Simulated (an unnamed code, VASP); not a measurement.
One calculation of SnS2, two programs

```
Sn S
1.0
     3.65244    0.00000    0.00000
    -1.82622    3.16311    0.00000
     0.00000    0.00000    5.53185
Sn S
1 2
Direct
  0.00000 0.00000 0.00000
  0.66667 0.33333 0.72870
  0.33333 0.66667 0.27130
```

Change from the starting cell: volume scaled by 1.04, ions relaxed.

Alike in both runs: task relaxation of the atoms; functional PBE; k mesh 14 × 14 × 8; occupations fermi-dirac, width 0.02 eV; no spin polarisation.

|  | VASP | unnamed code |
| --- | --- | --- |
| version | VASP 6.6.1 | unnamed code |
| potentials or method | VASP PAW PBE potentials, release 64 (Sn_d, S) | plane-wave PAW, scalar-relativistic |
| plane-wave cutoff (eV) | 450 | 420 |
| valence electrons in the cell | 26 | 26 |

|  | VASP | unnamed code | unnamed code less VASP |
| --- | --- | --- | --- |
| gap on the k mesh at the Fermi level, each at its own relaxed structure (eV) | 1.01 | 1.00 | -0.013 |

The unnamed code's warnings: stress scf threshold loose.

Cost of the runs:

|  | VASP | unnamed code |
| --- | --- | --- |
| wall time | not given | 16 s |
| run on | 4 cores (one MPI rank each) | 1 thread |
| processor | Intel Xeon Platinum 8259CL (Skylake/Cascade Lake) | Intel Xeon 6975P-C (Granite Rapids) |
| launch command | `mpirun -np 4 vasp_std > vasp.out` | `dft run input.yaml --threads 1 --pin off --max-ram 3072MiB --backend cpu --events-out ev --progress --plain --runs-dir out` |

Each time is that of a single run on a host shared with other jobs, which can slow it. The unnamed code's time covers its whole relaxation, of 3 steps. The unnamed code was a development build. These times show the scale of the cost.
